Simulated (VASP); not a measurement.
# Hf7N (Fm-3m) in VASP: single point with PBE

Aim: the single point of Hf7N with PBE.

All numbers are computed with VASP 6.6.1; they aren't measurements. Logs are shortened: lines on timing, memory, paths and dates and some standing lists are left out, and cuts for length are marked.

### 1 The cell of the first run

The structure is cubic, space group Fm-3m (No. 225). Conventional cell: a = 8.698 Å, b = 8.698 Å, c = 8.698 Å, α = 90.00°, β = 90.00°, γ = 90.00°. Within 4.0 Å of Hf (site symmetry m-3m) lie 12 Hf at 3.08 Å. Within 4.0 Å of Hf (site symmetry mmm) lie 10 Hf at 3.08 Å and 2 N at 3.08 Å. Within 4.0 Å of N (site symmetry m-3m) lie 12 Hf at 3.08 Å.

The cell was generated, and may not be a known phase.

### 2 Single point, PBE

The input, INCAR:

```
SYSTEM = Hf7N
PREC = Accurate
ENCUT = 600
EDIFF = 1E-6
ISMEAR = 0
SIGMA = 0.2
LREAL = .FALSE.
LASPH = .TRUE.
NELM = 120
ALGO = Normal
ISIF = 2
LWAVE = .FALSE.
LCHARG = .FALSE.
GGA = PE
NBANDS = 48
GGA_COMPAT = .FALSE.
```

The input, KPOINTS:

```
Automatic mesh
0
G
  3 3 3
  0 0 0
```

The input, POSCAR:

```
Hf7N
1.0
    0.0000000000      4.3487706543      4.3487706543
    4.3487706543      0.0000000000      4.3487706543
    4.3487706543      4.3487706543      0.0000000000
Hf N
7 1
Direct
    0.5000000000      0.5000000000      0.5000000000
    0.0000000000      0.0000000000      0.5000000000
    0.5000000000      0.0000000000      0.5000000000
    0.0000000000      0.5000000000      0.5000000000
    0.5000000000      0.5000000000      0.0000000000
    0.0000000000      0.5000000000      0.0000000000
    0.5000000000      0.0000000000      0.0000000000
    0.0000000000      0.0000000000      0.0000000000
```

Potentials or basis: VASP PAW PBE potentials, release 64 (Hf_pv, N).

The run is started by

```sh
cat potpaw_PBE.64/Hf_pv/POTCAR potpaw_PBE.64/N/POTCAR > POTCAR
mpirun -np 1 vasp_std > vasp.out
```

OUTCAR:

```text
SYSTEM = Hf7N
   PREC = Accurate
   ENCUT = 600
   EDIFF = 1E-6
   ISMEAR = 0
   LREAL = .FALSE.
   LASPH = .TRUE.
   NELM = 120
   ISIF = 2
   GGA = PE

 ion  position               nearest neighbor table
   1  0.500  0.500  0.500-   3 3.08   4 3.08   5 3.08   5 3.08   6 3.08   7 3.08   2 3.08   3 3.08
                             7 3.08   2 3.08   4 3.08   6 3.08
   2  0.000  0.000  0.500-   3 3.08   4 3.08   6 3.08   7 3.08   1 3.08   4 3.08   6 3.08   1 3.08
                             3 3.08   7 3.08
   3  0.500  0.000  0.500-   1 3.08   2 3.08   7 3.08   5 3.08   7 3.08   1 3.08   4 3.08   5 3.08
                             2 3.08   4 3.08
   4  0.000  0.500  0.500-   1 3.08   2 3.08   6 3.08   5 3.08   6 3.08   2 3.08   3 3.08   1 3.08
                             3 3.08   5 3.08
   5  0.500  0.500  0.000-   1 3.08   6 3.08   7 3.08   1 3.08   3 3.08   4 3.08   3 3.08   7 3.08
                             4 3.08   6 3.08
   6  0.000  0.500  0.000-   4 3.08   5 3.08   1 3.08   2 3.08   4 3.08   2 3.08   7 3.08   1 3.08
                             5 3.08   7 3.08
   7  0.500  0.000  0.000-   3 3.08   5 3.08   1 3.08   2 3.08   3 3.08   1 3.08   5 3.08   6 3.08
                             2 3.08   6 3.08
   8  0.000  0.000  0.000-

  LATTYP: Found a face centered cubic cell.
 ALAT       =     8.6975413086

  Lattice vectors:

 A1 = (   0.0000000000,   4.3487706543,   4.3487706543)
 A2 = (   4.3487706543,   0.0000000000,   4.3487706543)
 A3 = (   4.3487706543,   4.3487706543,   0.0000000000)

Analysis of symmetry for initial positions (statically):
=====================================================================
 Subroutine PRICEL returns:
 Original cell was already a primitive cell.

 Routine SETGRP: Setting up the symmetry group for a
 face centered cubic supercell.

 Subroutine GETGRP returns: Found 48 space group operations
 (whereof 48 operations were pure point group operations)
 out of a pool of 48 trial point group operations.

The static configuration has the point symmetry O_h .

Analysis of symmetry for dynamics (positions and initial velocities):
=====================================================================
 Subroutine PRICEL returns:
 Original cell was already a primitive cell.

 Routine SETGRP: Setting up the symmetry group for a
 face centered cubic supercell.

 Subroutine GETGRP returns: Found 48 space group operations
 (whereof 48 operations were pure point group operations)
 out of a pool of 48 trial point group operations.

The dynamic configuration has the point symmetry O_h .

 Subroutine INISYM returns: Found 48 space group operations
[... 96 lines left out ...]
   POTIM  = 0.5000    time-step for ionic-motion
   TEBEG  =    0.0;   TEEND  =   0.0 temperature during run
   PSTRESS=    0.0 pullay stress
   NELECT =      75.0000    total number of electrons
   NUPDOWN=      -1.0000    fix difference up-down
   EMIN   =  10.00;   EMAX   =-10.00  energy-range for DOS
   EFERMI =   0.00;   METHOD = LEGACY
   ISMEAR =     0;   SIGMA  =   0.20  broadening in eV -4-tet -1-fermi 0-gaus
   EFERMI_NEDOS =   21; number of points for ismear=-14 and -15
   IALGO  =     38    algorithm
   IMIX   =      4    mixing-type and parameters
     AMIX     =   0.40;   BMIX     =  1.00
     AMIX_MAG =   1.60;   BMIX_MAG =  1.00
  volume/ion in A,a.u.               =      20.56       138.75
  Fermi-wavevector in a.u.,A,eV,Ry     =   1.260043  2.381136 21.602089  1.587709
  Thomas-Fermi vector in A             =   2.393573
   LORBIT       =      0    0 simple, 1 ext, 2 COOP (PROOUT), +10 PAW based schemes
   GGA     = PE    functional components
   LHFCALC =     F    Hartree Fock is set to
   AEXX    =    0.0000 exact exchange contribution
   IVDW    =     0    specifies the selected vdW correction
   LEPSILON=     F    determine dielectric tensor
   LRPA    =     F    only Hartree local field effects (RPA)
 non-spin polarized calculation
 Gauss-broadening in eV      SIGMA  =   0.20
  energy-cutoff  :      600.00
  volume of cell :      164.49
 maximum number of plane-waves:      5577
 NGX is ok and might be reduce to    50

 number of electron      75.0000008 magnetization

 Free energy of the ion-electron system (eV)
  ---------------------------------------------------
  ext. energy  EPLUGINS =         0.00000000
  ---------------------------------------------------
  free energy    TOTEN  =       -73.83384612 eV

  energy without entropy =      -73.53298434  energy(sigma->0) =      -73.68341523

 E-fermi :   4.6999     XC(G=0): -11.2822

 val. band max:        4.6658003653   @ k =   0.3333   0.0000   0.0000
 cond. band min:       4.7186820311   @ k =  -0.3333   0.3333   0.0000
 fundamental gap:      0.0528816658
 Fermi energy:         4.6999416490

 k-point     1 :       0.0000    0.0000    0.0000
  band No.  band energies     occupation
      1     -26.2523      2.00000
      2     -26.2418      2.00000
      3     -26.2418      2.00000
      4     -26.2418      2.00000
      5     -26.1102      2.00000
      6     -26.1102      2.00000
[... 193 lines left out ...]
     47       7.2882      0.00000
     48       7.4882      0.00000

------------------------ aborting loop because EDIFF is reached ----------------------------------------

  FORCE on cell =-STRESS in cart. coord.  units (eV):
  Direction    XX          YY          ZZ          XY          YZ          ZX
  --------------------------------------------------------------------------------------
  -------------------------------------------------------------------------------------
  Total       -0.8365937     -0.8365937     -0.8365937     -0.0000000     -0.0000000      0.0000000
  in kB       -8.1488374     -8.1488374     -8.1488374     -0.0000000     -0.0000000      0.0000000
  external PRESSURE =      -8.1488374 kB  Pullay stress =       0.0000000 kB

 VOLUME and BASIS-vectors are now :
 -----------------------------------------------------------------------------
  energy-cutoff  :      600.00
  volume of cell :      164.49
      direct lattice vectors                 reciprocal lattice vectors
     0.000000000  4.348770654  4.348770654    -0.114975022  0.114975022  0.114975022
     4.348770654  0.000000000  4.348770654     0.114975022 -0.114975022  0.114975022
     4.348770654  4.348770654  0.000000000     0.114975022  0.114975022 -0.114975022

 POSITION                                       TOTAL-FORCE (eV/Angst)
 -----------------------------------------------------------------------------------
      4.34877      4.34877      4.34877         0.000000      0.000000     -0.000000
      2.17439      2.17439      0.00000         0.000000     -0.000000     -0.000000
      2.17439      4.34877      2.17439         0.000000     -0.000000     -0.000000
      4.34877      2.17439      2.17439        -0.000000     -0.000000      0.000000
      2.17439      2.17439      4.34877        -0.000000      0.000000     -0.000000
      2.17439      0.00000      2.17439         0.000000     -0.000000      0.000000
      0.00000      2.17439      2.17439        -0.000000      0.000000      0.000000
      0.00000      0.00000      0.00000         0.000000     -0.000000      0.000000
 -----------------------------------------------------------------------------------
    total drift:                                0.000000      0.000000      0.000000

  FREE ENERGIE OF THE ION-ELECTRON SYSTEM (eV)
  ---------------------------------------------------
  free  energy   TOTEN  =       -73.8338461231 eV

  energy  without entropy=      -73.5329843385  energy(sigma->0) =      -73.68341523
```

OSZICAR:

```text
N       E                     dE             d eps       ncg     rms          rms(c)
DAV:   1     0.344072005634E+03    0.34407E+03   -0.43888E+04   384   0.165E+03
DAV:   2    -0.492956610560E+02   -0.39337E+03   -0.37973E+03   432   0.401E+02
DAV:   3    -0.761414668795E+02   -0.26846E+02   -0.25057E+02   512   0.599E+01
[... 11 lines left out ...]
DAV:  15    -0.738338717092E+02    0.46362E-05   -0.91034E-04   544   0.836E-02    0.108E-01
DAV:  16    -0.738338511799E+02    0.20529E-04   -0.13292E-04   560   0.375E-02    0.776E-02
DAV:  17    -0.738338471199E+02    0.40600E-05   -0.15503E-05   496   0.161E-02    0.340E-02
DAV:  18    -0.738338460624E+02    0.10576E-05   -0.50557E-06   440   0.748E-03    0.473E-03
DAV:  19    -0.738338461231E+02   -0.60689E-07   -0.50092E-07   288   0.326E-03
   1 F= -.73833846E+02 E0= -.73683415E+02  d E =-.300862E+00
```

It took 1.9 min on 1 thread of Intel Xeon (Emerald Rapids), shared host; peak memory 0.35 GiB.

What came out:

```
Free energy            : -73.8338 eV
Pressure               : -0.8 GPa
Band gap on the k mesh : zero (an odd number of electrons rules out a gap without spin polarisation)
```

Levels at points of the mesh, in eV from the Fermi level:
```csv
k point,band 35,band 36,band 37,band 38,band 39,band 40
"(0.00, 0.00, 0.00)",-1.70,-0.68,0.99,1.10,1.10,1.10
```

Caveat: the k points lie up to 0.42 Å⁻¹ apart, too coarse for converged energies and pressures of a metal; spin-orbit coupling is left out, which moves the levels of the heavy elements.

The gap in the log of VASP goes by the Fermi energy; the results here count the filled bands.